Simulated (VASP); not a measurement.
Crystal: NaCu.

```
Na Cu
1.0
     0.00000    2.57161    2.57161
     2.57161    0.00000    2.57161
     2.57161    2.57161    0.00000
Na Cu
1 1
Direct
  0.00000 0.00000 0.00000
  0.50000 0.50000 0.50000
```

| Quantity | Value |
| --- | --- |
| Program | VASP 6.6.1 |
| Task | relaxation of cell and atoms |
| Functional | PBE |
| Potentials or basis | VASP PAW PBE potentials, release 64 (Na_sv, Cu_sv_GW) |
| Cutoff | 1130 eV |
| k mesh | 6 × 6 × 6 |
| Occupations | gaussian, width 0.1 eV |
| Spin | no spin polarisation |

At the start: pressure 13.2 GPa; volume 17.01 Å³/atom.

**Question.** Where does the relaxation end?

**Answer.** Over 6 steps the energy falls by 228.5 meV/atom and the volume is 24.61 Å³/atom (+44.7 %); space group Fm-3m (No. 225, to 0.1 Å) before and after.

The path:
```csv
step,energy change (eV),largest force (eV/Å),pressure (GPa),volume (Å³)
1,0.0000,0.0000,13.20,34.01
2,-0.3677,0.0000,3.80,41.39
3,-0.4412,0.0000,1.42,45.77
4,-0.4296,0.0000,-1.38,55.44
5,-0.4569,0.0000,-0.30,50.05
6,-0.4570,0.0000,0.12,49.22
```

Final structure:
```
Na Cu
1.0
     0.00000    2.90880    2.90880
     2.90880    0.00000    2.90880
     2.90880    2.90880    0.00000
Na Cu
1 1
Direct
  0.00000 0.00000 0.00000
  0.50000 0.50000 0.50000
```

Caveat: the volume moved by over 15 % at a fixed basis, so the end points are rough.

Run time: the PBE cell relaxation behind this (2 atoms in its input) took 3 min of wall time on one MPI rank of AMD EPYC 7R13 (Zen 3). Command: `mpirun -np 1 vasp_std > vasp.out`. The host was shared with other jobs.
